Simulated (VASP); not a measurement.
Here is a VASP 6.6.1 calculation.

Contents of INCAR:

```
PREC = Accurate ; ENCUT = 600
EDIFF = 1E-6 ; ISMEAR = 1
SIGMA = 0.15 ; LREAL = F
LASPH = T ; NELM = 200
ALGO = Normal ; ISIF = 2
LWAVE = F ; LCHARG = F
GGA = CA ; NBANDS = 18
GGA_COMPAT = F ; LMAXMIX = 6
```

The input KPOINTS:

```
regular mesh
0
Gamma
  8 8 8
```

File POSCAR:

```
Yb
1.0
   -2.1514800000      2.1514800000      2.1514800000
    2.1514800000     -2.1514800000      2.1514800000
    2.1514800000      2.1514800000     -2.1514800000
Yb
1
Direct
    0.0000000000      0.0000000000      0.0000000000
```

Potentials or basis: VASP PAW PBE potentials, release 64 (Yb).

Command:

```bash
$ cat potpaw_PBE.64/Yb/POTCAR > POTCAR
$ mpirun -np 1 vasp_std > vasp.out
```

What does it give for the pressure?

-4.1 GPa.

Predict the band gap on the k mesh.

zero (bands 12 and 13 overlap by 0.59 eV).

Caveat: the cell stands under tension; the PAW data sets were made with another functional, which shifts forces and pressure a little; spin-orbit coupling is left out, which moves the levels of the heavy elements. Spin polarisation is off, so any magnetic state and its effect on volume and gap are missing.

Cost: the LDA single point behind this took 55 s of wall time on one MPI rank of Intel Xeon 8481C. The host was shared with other jobs.
